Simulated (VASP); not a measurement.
# FePt (P4/mmm) in VASP: notebook, part 2 of 2

VASP 6.6.1.

## 4. Single point, PBE, collinear spin, ferromagnetic start

This run uses another cell than the first one, of 13.52 Å³/atom.

INCAR

```
SYSTEM = FePt
  ALGO = Normal
  EDIFF = 1E-7
  ENCUT = 520
  GGA = PE
  ISIF = 2
  ISMEAR = -1
  ISPIN = 2
  LASPH = .TRUE.
  LCHARG = .FALSE.
  LMAXMIX = 4
  LORBIT = 11
  LREAL = .FALSE.
  LWAVE = .FALSE.
  MAGMOM = 4.5 0
  NBANDS = 20
  NELM = 150
  PREC = Accurate
  SIGMA = 0.05
```

KPOINTS

```
k-points
0
G
  8 8 6
  0 0 0
```

POSCAR

```
FePt
1.0
    2.7052209258      0.0000000000      0.0000000000
    0.0000000000      2.7052209258      0.0000000000
    0.0000000000      0.0000000000      3.6950328048
Fe Pt
1 1
Direct
    0.0000000000      0.0000000000      0.0000000000
    0.5000000000      0.5000000000      0.5000000000
```

Potentials or basis: VASP PAW PBE potentials, release 64 (Fe, Pt).

Launch:

```
$ cat potpaw_PBE.64/Fe/POTCAR potpaw_PBE.64/Pt/POTCAR > POTCAR
$ mpirun -np 1 vasp_std > vasp.out
```

OUTCAR:

```text
SYSTEM = FePt
   EDIFF = 1E-7
   ENCUT = 520
   GGA = PE
   ISIF = 2
   ISMEAR = -1
   ISPIN = 2
   LASPH = .TRUE.
   LORBIT = 11
   LREAL = .FALSE.
   NELM = 150
   PREC = Accurate

 ion  position               nearest neighbor table
   1  0.000  0.000  0.000-   2 2.66   2 2.66   2 2.66   2 2.66   2 2.66   2 2.66   2 2.66   2 2.66

   2  0.500  0.500  0.500-   1 2.66   1 2.66   1 2.66   1 2.66   1 2.66   1 2.66   1 2.66   1 2.66

  LATTYP: Found a simple tetragonal cell.
 ALAT       =     2.7052209258
 C/A-ratio  =     1.3658894804

  Lattice vectors:

 A1 = (   2.7052209258,   0.0000000000,   0.0000000000)
 A2 = (   0.0000000000,   2.7052209258,   0.0000000000)
 A3 = (   0.0000000000,   0.0000000000,   3.6950328048)

Analysis of symmetry for initial positions (statically):
=====================================================================
 Subroutine PRICEL returns:
 Original cell was already a primitive cell.

 Routine SETGRP: Setting up the symmetry group for a
 simple tetragonal supercell.

 Subroutine GETGRP returns: Found 16 space group operations
 (whereof 16 operations were pure point group operations)
 out of a pool of 16 trial point group operations.
[... 1294 lines left out ...]

------------------------ aborting loop because EDIFF is reached ----------------------------------------

  FORCE on cell =-STRESS in cart. coord.  units (eV):
  Direction    XX          YY          ZZ          XY          YZ          ZX
  --------------------------------------------------------------------------------------
  -------------------------------------------------------------------------------------
  Total        1.2958555      1.2958555      1.4451452      0.0000000      0.0000000     -0.0000000
  in kB       76.7791645     76.7791645     85.6245460      0.0000000      0.0000000     -0.0000000
  external PRESSURE =      79.7276250 kB  Pullay stress =       0.0000000 kB

 VOLUME and BASIS-vectors are now :
 -----------------------------------------------------------------------------
  energy-cutoff  :      520.00
  volume of cell :       27.04
      direct lattice vectors                 reciprocal lattice vectors
     2.705220926  0.000000000  0.000000000     0.369655576  0.000000000  0.000000000
     0.000000000  2.705220926  0.000000000     0.000000000  0.369655576  0.000000000
     0.000000000  0.000000000  3.695032805     0.000000000  0.000000000  0.270633592

 POSITION                                       TOTAL-FORCE (eV/Angst)
 -----------------------------------------------------------------------------------
      0.00000      0.00000      0.00000         0.000000      0.000000      0.000000
      1.35261      1.35261      1.84752         0.000000      0.000000      0.000000
 -----------------------------------------------------------------------------------
    total drift:                               -0.000000      0.000000      0.000000

  FREE ENERGIE OF THE ION-ELECTRON SYSTEM (eV)
  ---------------------------------------------------
  free  energy   TOTEN  =       -14.8020621750 eV

  energy  without entropy=      -14.7932566628  energy(sigma->0) =      -14.79765942

 total charge

# of ion       s       p       d       tot
------------------------------------------
    1        0.417   0.472   6.137   7.025
    2        0.727   0.690   8.070   9.487
--------------------------------------------------
tot          1.144   1.162  14.207  16.512

 magnetization (x)

# of ion       s       p       d       tot
------------------------------------------
    1        0.004  -0.003   2.919   2.921
    2       -0.024  -0.063   0.445   0.358
--------------------------------------------------
tot         -0.020  -0.066   3.365   3.279
```

stdout:

```text
POSCAR found type information on POSCAR FePt
 POSCAR found :  2 types and       2 ions
 scaLAPACK will be used
 LDA part: xc-table for (Slater+PW92), standard interpolation
 POSCAR, INCAR and KPOINTS ok, starting setup
 FFT: planning ... GRIDC
 FFT: planning ... GRID_SOFT
 FFT: planning ... GRID
 WAVECAR not read
 entering main loop
```

It took 67 s on 1 thread of Intel Xeon (Emerald Rapids), shared host; peak memory 0.18 GiB.

What came out:

```yaml
Free_energy: -14.8021 eV
Pressure: 8.0 GPa
Net_moment: 3.31 μB per cell
Site_moments: Fe +2.92; Pt +0.36 μB
Valence_electrons_inside_the_program's_atomic_spheres: Fe 7.03; Pt 9.49
```

Stress tensor (GPa, compression positive):
```
7.68 0.00 0.00
0.00 7.68 0.00
0.00 0.00 8.56
```

Levels at points of the mesh, in eV from the Fermi level:
Spin up:
| k point | band 8 | band 9 | band 10 | band 11 | band 12 | band 13 | band 14 | band 15 |
| --- | --- | --- | --- | --- | --- | --- | --- | --- |
| (0.00, 0.00, 0.00) | -1.85 | -0.43 | -0.30 | -0.30 | 2.37 | 10.08 | 11.86 | 11.86 |
| (0.50, 0.00, 0.00) | -2.49 | -2.10 | -1.58 | 0.25 | 2.19 | 10.65 | 10.78 | 12.86 |
| (0.50, 0.50, 0.00) | -0.38 | -0.38 | 0.68 | 1.68 | 1.68 | 7.87 | 10.36 | 11.06 |
| (0.00, 0.00, 0.50) | -2.28 | -2.13 | -2.13 | -1.79 | -0.76 | 15.81 | 15.87 | 16.45 |
| (0.50, 0.00, 0.50) | -0.76 | -0.55 | -0.45 | -0.42 | -0.32 | 4.93 | 7.07 | 16.30 |
| (0.50, 0.50, 0.50) | -1.71 | -0.98 | 0.68 | 7.04 | 7.04 | 7.91 | 8.53 | 8.75 |
Spin down:
| k point | band 4 | band 5 | band 6 | band 7 | band 8 | band 9 | band 10 | band 11 | band 12 | band 13 |
| --- | --- | --- | --- | --- | --- | --- | --- | --- | --- | --- |
| (0.00, 0.00, 0.00) | -2.34 | -2.34 | -0.77 | -0.68 | 0.65 | 1.77 | 1.79 | 1.79 | 2.57 | 10.93 |
| (0.50, 0.00, 0.00) | -3.48 | -2.43 | -1.30 | -1.15 | -0.89 | 0.57 | 0.77 | 2.54 | 2.68 | 11.44 |
| (0.50, 0.50, 0.00) | -4.82 | 1.08 | 1.36 | 1.73 | 1.81 | 1.84 | 1.84 | 1.87 | 1.87 | 8.70 |
| (0.00, 0.00, 0.50) | -2.50 | -1.85 | -1.85 | -1.42 | -0.48 | 0.21 | 0.51 | 0.51 | 1.51 | 16.24 |
| (0.50, 0.00, 0.50) | -2.78 | -2.22 | -0.42 | -0.40 | -0.34 | 1.02 | 1.60 | 1.66 | 1.74 | 5.92 |
| (0.50, 0.50, 0.50) | -1.96 | -1.43 | -1.35 | -1.35 | 0.83 | 1.09 | 1.82 | 7.78 | 7.78 | 8.88 |

Caveat: the cell stands under pressure; spin-orbit coupling is left out, which moves the levels of the heavy elements.

## 5. Single point, PBE, collinear spin, ferromagnetic start

This run uses another cell than the first one, of 13.80 Å³/atom.

INCAR

```
PREC = Accurate
ENCUT = 520
EDIFF = 1E-7
ISMEAR = -1
SIGMA = 0.05
LREAL = False
LASPH = True
NELM = 150
ALGO = Normal
ISIF = 2
LWAVE = False
LCHARG = True
ISPIN = 2
MAGMOM = 4.5 0
LORBIT = 11
LMAXMIX = 4
GGA = PE
LELF = True
LVHAR = True
NBANDS = 20
```

KPOINTS

```
Automatic mesh
0
Gamma
  8 8 6
```

POSCAR

```
FePt
1.0
    2.7235000000      0.0000000000      0.0000000000
    0.0000000000      2.7235000000      0.0000000000
    0.0000000000      0.0000000000      3.7200000000
Fe Pt
1 1
Direct
    0.0000000000      0.0000000000      0.0000000000
    0.5000000000      0.5000000000      0.5000000000
```

Potentials or basis: VASP PAW PBE potentials, release 64 (Fe, Pt).

Launch:

```
$ cat potpaw_PBE.64/Fe/POTCAR potpaw_PBE.64/Pt/POTCAR > POTCAR
$ mpirun -np 1 vasp_std > vasp.out
```

OUTCAR:

```text
PREC = Accurate
   ENCUT = 520
   EDIFF = 1E-7
   ISMEAR = -1
   LREAL = False
   LASPH = True
   NELM = 150
   ISIF = 2
   ISPIN = 2
   LORBIT = 11
   GGA = PE

 ion  position               nearest neighbor table
   1  0.000  0.000  0.000-   2 2.68   2 2.68   2 2.68   2 2.68   2 2.68   2 2.68   2 2.68   2 2.68

   2  0.500  0.500  0.500-   1 2.68   1 2.68   1 2.68   1 2.68   1 2.68   1 2.68   1 2.68   1 2.68

  LATTYP: Found a simple tetragonal cell.
 ALAT       =     2.7235000000
 C/A-ratio  =     1.3658894804

  Lattice vectors:

 A1 = (   2.7235000000,   0.0000000000,   0.0000000000)
 A2 = (   0.0000000000,   2.7235000000,   0.0000000000)
 A3 = (   0.0000000000,   0.0000000000,   3.7200000000)

Analysis of symmetry for initial positions (statically):
=====================================================================
 Subroutine PRICEL returns:
 Original cell was already a primitive cell.

 Routine SETGRP: Setting up the symmetry group for a
[... 750 lines left out ...]
      3       2.9430      1.00000
      4       6.3542      1.00000
      5       6.3542      1.00000
      6       7.8940      1.00000
[... 541 lines left out ...]
     19      29.1847      0.00000
     20      30.5867      0.00000

 [... further k-points ...]

------------------------ aborting loop because EDIFF is reached ----------------------------------------

  FORCE on cell =-STRESS in cart. coord.  units (eV):
  Direction    XX          YY          ZZ          XY          YZ          ZX
  --------------------------------------------------------------------------------------
  -------------------------------------------------------------------------------------
  Total        0.5094856      0.5094856      0.6650318      0.0000000      0.0000000     -0.0000000
  in kB       29.5831782     29.5831782     38.6149330      0.0000000      0.0000000     -0.0000000
  external PRESSURE =      32.5937632 kB  Pullay stress =       0.0000000 kB

 VOLUME and BASIS-vectors are now :
 -----------------------------------------------------------------------------
  energy-cutoff  :      520.00
  volume of cell :       27.59
      direct lattice vectors                 reciprocal lattice vectors
     2.723500000  0.000000000  0.000000000     0.367174592  0.000000000  0.000000000
     0.000000000  2.723500000  0.000000000     0.000000000  0.367174592  0.000000000
     0.000000000  0.000000000  3.720000000     0.000000000  0.000000000  0.268817204

 POSITION                                       TOTAL-FORCE (eV/Angst)
 -----------------------------------------------------------------------------------
      0.00000      0.00000      0.00000         0.000000      0.000000      0.000000
      1.36175      1.36175      1.86000         0.000000      0.000000      0.000000
 -----------------------------------------------------------------------------------
    total drift:                               -0.000000      0.000000      0.000000

  FREE ENERGIE OF THE ION-ELECTRON SYSTEM (eV)
  ---------------------------------------------------
  free  energy   TOTEN  =       -14.8214951236 eV

  energy  without entropy=      -14.8124088308  energy(sigma->0) =      -14.81695198

 total charge

# of ion       s       p       d       tot
------------------------------------------
    1        0.409   0.455   6.119   6.982
    2        0.716   0.664   8.058   9.438
--------------------------------------------------
tot          1.125   1.119  14.176  16.421

 magnetization (x)

# of ion       s       p       d       tot
------------------------------------------
    1        0.005  -0.003   2.949   2.950
    2       -0.024  -0.063   0.448   0.361
--------------------------------------------------
tot         -0.019  -0.066   3.396   3.312
```

OSZICAR:

```text
N       E                     dE             d eps       ncg     rms          rms(c)
DAV:   1     0.915492181263E+02    0.91549E+02   -0.86478E+03  5168   0.100E+03
DAV:   2    -0.124722986118E+02   -0.10402E+03   -0.91412E+02  4956   0.215E+02
DAV:   3    -0.161270643631E+02   -0.36548E+01   -0.35841E+01  5576   0.462E+01
DAV:   4    -0.161684024402E+02   -0.41338E-01   -0.41314E-01  5524   0.416E+00
DAV:   5    -0.161694352812E+02   -0.10328E-02   -0.10328E-02  5724   0.733E-01    0.170E+01
DAV:   6    -0.177349244584E+02   -0.15655E+01   -0.12161E+01  5408   0.647E+01    0.259E+01
DAV:   7    -0.149181265622E+02    0.28168E+01   -0.73596E+00  6172   0.581E+01    0.764E+00
DAV:   8    -0.148753909824E+02    0.42736E-01   -0.34626E-01  5996   0.705E+00    0.367E+00
DAV:   9    -0.148414367418E+02    0.33954E-01   -0.32562E-02  6692   0.296E+00    0.206E+00
DAV:  10    -0.148216742867E+02    0.19762E-01   -0.29925E-02  7052   0.326E+00    0.448E-01
DAV:  11    -0.148215530673E+02    0.12122E-03   -0.23928E-03  6008   0.458E-01    0.200E-01
DAV:  12    -0.148214988737E+02    0.54194E-04   -0.16334E-04  6560   0.173E-01    0.781E-02
DAV:  13    -0.148214979165E+02    0.95725E-06   -0.19043E-05  6344   0.615E-02    0.253E-02
DAV:  14    -0.148214956290E+02    0.22875E-05   -0.26299E-06  6904   0.241E-02    0.953E-03
DAV:  15    -0.148214950028E+02    0.62614E-06   -0.42412E-07  5744   0.684E-03    0.390E-03
DAV:  16    -0.148214951103E+02   -0.10745E-06   -0.13699E-07  3008   0.803E-03    0.158E-03
DAV:  17    -0.148214951236E+02   -0.13320E-07   -0.20322E-08  2696   0.147E-03
   1 F= -.14821495E+02 E0= -.14816952E+02  d E =-.908629E-02  mag=     3.3393
```

Run time: 73 s. Hardware: 1 thread of Intel Xeon (Emerald Rapids), shared host; peak memory 0.18 GiB.

Results:

- Free energy: -14.8215 eV
- Pressure: 3.3 GPa
- Net moment: 3.34 μB per cell
- Site moments: Fe +2.95; Pt +0.36 μB
- Valence electrons inside the program's atomic spheres: Fe 6.98; Pt 9.44

Caveat: the cell stands under pressure; spin-orbit coupling is left out, which moves the levels of the heavy elements.

## 6. Single point, PBE, collinear spin, ferromagnetic start

This run uses another cell than the first one, of 14.07 Å³/atom.

INCAR

```
PREC = Accurate ; ENCUT = 520
EDIFF = 1E-6 ; ISMEAR = -1
SIGMA = 0.05 ; LREAL = F
LASPH = T ; NELM = 150
ALGO = Normal ; ISIF = 2
LWAVE = F ; LCHARG = T
ISPIN = 2 ; MAGMOM = 4.5 0
LORBIT = 11 ; LMAXMIX = 4
GGA = PE ; LELF = T
LVHAR = T ; NBANDS = 20
```

KPOINTS

```
regular mesh
0
Gamma
  8 8 6
```

POSCAR

```
FePt
1.0
    2.7415369495      0.0000000000      0.0000000000
    0.0000000000      2.7415369495      0.0000000000
    0.0000000000      0.0000000000      3.7446364796
Fe Pt
1 1
Direct
    0.0000000000      0.0000000000      0.0000000000
    0.5000000000      0.5000000000      0.5000000000
```

Potentials or basis: VASP PAW PBE potentials, release 64 (Fe, Pt).

Launch:

```
$ cat potpaw_PBE.64/Fe/POTCAR potpaw_PBE.64/Pt/POTCAR > POTCAR
$ mpirun -np 1 vasp_std > vasp.out
```

It took 66 s on 1 thread of Intel Xeon (Emerald Rapids), shared host; peak memory 0.18 GiB.

Results (log left out):

* Free energy: -14.8256 eV
* Pressure: -1.0 GPa
* Net moment: 3.36 μB per cell
* Site moments: Fe +2.98; Pt +0.36 μB
* Valence electrons inside the program's atomic spheres: Fe 6.94; Pt 9.39

Stress tensor (GPa, compression positive):
```
-1.28  0.00  0.00
 0.00 -1.28  0.00
 0.00  0.00 -0.37
```

Levels at points of the mesh, in eV from the Fermi level:
Spin up:
| k point | band 7 | band 8 | band 9 | band 10 | band 11 | band 12 | band 13 | band 14 | band 15 | band 16 |
| --- | --- | --- | --- | --- | --- | --- | --- | --- | --- | --- |
| (0.00, 0.00, 0.00) | -2.10 | -1.88 | -0.47 | -0.39 | -0.39 | 2.34 | 9.60 | 11.60 | 11.60 | 17.24 |
| (0.50, 0.00, 0.00) | -2.53 | -2.51 | -2.15 | -1.52 | 0.12 | 2.03 | 10.40 | 10.45 | 12.38 | 13.11 |
| (0.50, 0.50, 0.00) | -0.52 | -0.49 | -0.49 | 0.59 | 1.68 | 1.68 | 7.46 | 9.85 | 10.87 | 12.31 |
| (0.00, 0.00, 0.50) | -2.31 | -2.31 | -2.04 | -2.04 | -1.86 | -0.75 | 15.61 | 15.61 | 16.09 | 16.09 |
| (0.50, 0.00, 0.50) | -1.23 | -0.83 | -0.50 | -0.48 | -0.39 | -0.37 | 4.62 | 6.68 | 16.22 | 16.54 |
| (0.50, 0.50, 0.50) | -2.31 | -1.65 | -1.09 | 0.59 | 6.82 | 6.82 | 7.61 | 8.28 | 8.32 | 8.44 |
Spin down:
| k point | band 6 | band 7 | band 8 | band 9 | band 10 | band 11 |
| --- | --- | --- | --- | --- | --- | --- |
| (0.00, 0.00, 0.00) | -0.69 | -0.66 | 0.65 | 1.72 | 1.72 | 1.72 |
| (0.50, 0.00, 0.00) | -1.25 | -1.04 | -0.77 | 0.61 | 0.79 | 2.38 |
| (0.50, 0.50, 0.00) | 1.29 | 1.68 | 1.75 | 1.80 | 1.80 | 1.82 |
| (0.00, 0.00, 0.50) | -1.77 | -1.29 | -0.48 | 0.27 | 0.54 | 0.54 |
| (0.50, 0.00, 0.50) | -0.37 | -0.33 | -0.27 | 0.97 | 1.55 | 1.61 |
| (0.50, 0.50, 0.50) | -1.22 | -1.22 | 0.85 | 1.00 | 1.75 | 7.55 |

Caveat: spin-orbit coupling is left out, which moves the levels of the heavy elements.

## 7. Overview

```tsv
cell	gap on the mesh (eV)	pressure (GPa)	moment (μB)
a = 2.668, b = 2.668, c = 3.644 Å, 2 atoms	none	19.2	3.24
a = 2.687, b = 2.687, c = 3.670 Å, 2 atoms	none	13.3	3.28
a = 2.705, b = 2.705, c = 3.695 Å, 2 atoms	none	8.0	3.31
a = 2.724, b = 2.724, c = 3.720 Å, 2 atoms	none	3.3	3.34
a = 2.742, b = 2.742, c = 3.745 Å, 2 atoms	none	-1.0	3.36
```

Alike in all rows: task single point; level PBE; potentials or basis VASP PAW PBE potentials, release 64 (Fe, Pt); spin collinear, ferromagnetic start; k mesh 8 × 8 × 6; cutoff (eV) 520; smearing fermi-dirac 0.05 eV.

Caveats: spin-orbit coupling is left out, which moves the levels of the heavy elements; the cell stands under pressure (at least some runs).

Absolute energies hang on the potentials; compare differences alone.
